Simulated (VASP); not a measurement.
Wanted: the native input for a VASP 6.6.1 run.

```
Task                   : single point
Functional             : PBEsol
Potentials or basis    : VASP PAW PBE potentials, release 64 (Ac, P)
Cutoff                 : 500 eV
k mesh                 : 8 × 8 × 8
Occupations            : gaussian, width 0.05 eV
Spin                   : no spin polarisation
Dipole correction      : no
Further INCAR settings : ALGO = Normal; EDIFF = 1e-06; NBANDS = 15
```

The structure of AcP lies in POSCAR:

```
AcP
1.0
    0.0000000000      3.1116635987      3.1116635987
    3.1116635987      0.0000000000      3.1116635987
    3.1116635987      3.1116635987      0.0000000000
Ac P
1 1
Direct
    0.5000000000      0.5000000000      0.5000000000
    0.0000000000      0.0000000000      0.0000000000
```

One way to write it, as run:

INCAR

```
ALGO = Normal ; EDIFF = 1E-6
ENCUT = 500 ; GGA = PS
GGA_COMPAT = F ; ISIF = 2
ISMEAR = 0 ; LASPH = T
LCHARG = T ; LELF = T
LMAXMIX = 6 ; LREAL = F
LVHAR = T ; LWAVE = F
NBANDS = 15 ; NELM = 200
PREC = Accurate ; SIGMA = 0.05
```

KPOINTS

```
k-points
0
Gamma
  8 8 8
```

Potentials or basis: VASP PAW PBE potentials, release 64 (Ac, P).

Run with:

```bash
$ cat potpaw_PBE.64/Ac/POTCAR potpaw_PBE.64/P/POTCAR > POTCAR
$ mpirun -np 1 vasp_std > vasp.out
```

Results of the run:

- Pressure: 0.0 GPa
- Band gap on the k mesh: zero (bands 8 and 9 overlap by 0.08 eV)

Caveat: the PAW data sets were made with another functional, which shifts forces and pressure a little; spin-orbit coupling is left out, which moves the levels of the heavy elements.

Run time: 17 s on 1 thread of Intel(R) Xeon(R) Platinum 8488C (Sapphire Rapids), with other jobs on the host, peak memory 0.19 GiB.
